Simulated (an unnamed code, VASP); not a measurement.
# Re in VASP and in the unnamed code

INCAR

```
PREC = Accurate
ENCUT = 520
EDIFF = 1E-7
ISMEAR = 0
SIGMA = 0.15
LREAL = F
LASPH = T
NELM = 100
ALGO = Fast
ISIF = 2
LWAVE = F
LCHARG = F
GGA = PE
NBANDS = 14
```

Contents of KPOINTS:

```
Automatic mesh
0
Gamma
  18 18 10
```

POSCAR

```
Re
1.0
    2.9136000000      0.0000000000      0.0000000000
   -1.4568000000      2.5232516165      0.0000000000
    0.0000000000      0.0000000000      3.9461000000
Re
2
Direct
    0.3333333333      0.6666666667      0.2500000000
    0.6666666667      0.3333333333      0.7500000000
```

Input for the unnamed code:

```yaml
crystal:
  lattice:
    - [2.9136, 0.0, 0.0]
    - [-1.4568, 2.5232516165, 0.0]
    - [0.0, 0.0, 3.9461]
  atoms:
    - { symbol: Re, position: [0.3333333333, 0.6666666667, 0.25] }
    - { symbol: Re, position: [0.6666666667, 0.3333333333, 0.75] }
basis:
  ecutwfc: 420
kpoints:
  mp_grid: { grid: [18, 18, 10] }
hamiltonian:
  xc: pbe
  pseudopotentials: { kind: paw }
scf:
  occupations: { method: gaussian, width: 0.15 }
output:
  forces: true
  stress: true
  eigenvalues: true
```

Alike in both runs: task single point; functional PBE; k mesh 18 × 18 × 10; occupations gaussian, width 0.15 eV; no spin polarisation.

```csv
,VASP,unnamed code
version,VASP 6.6.1,unnamed code
potentials or method,"VASP PAW PBE potentials, release 64 (Re)","scalar-relativistic, plane waves, PAW"
plane-wave cutoff (eV),520,420
valence electrons in the cell,14,30
```

The unnamed code gave:

- gap on the k mesh at the Fermi level (eV): none
- pressure (GPa): 22.0
- traceless stress, the component that is largest in VASP (GPa): 38.90

Question: Which values does VASP return?

Answer: gap on the k mesh at the Fermi level (eV): none; pressure (GPa): 21.7; traceless stress, the component that is largest in VASP (GPa): 38.39.

A gap of «none» marks a metal or a gap that the smearing closes. With one functional, cell and mesh, what is left measures potentials, basis and numerics. VASP's potentials hold 14 valence electrons a cell and the unnamed code's 30, so a difference there can come from the potentials and not from the codes.

Neither program's run includes spin-orbit coupling.

Time and hardware:

- unnamed code: 9.6 s of wall time on 1 thread of an Arm Neoverse N1, started by `dft run input.yaml --threads 1 --pin off --max-ram 2048MiB --backend cpu --events-out ev --progress --plain --runs-dir out`.

Each run was timed once on a host shared with other jobs, which can slow it. A time includes anything else that the run computed. The unnamed code was a development build.
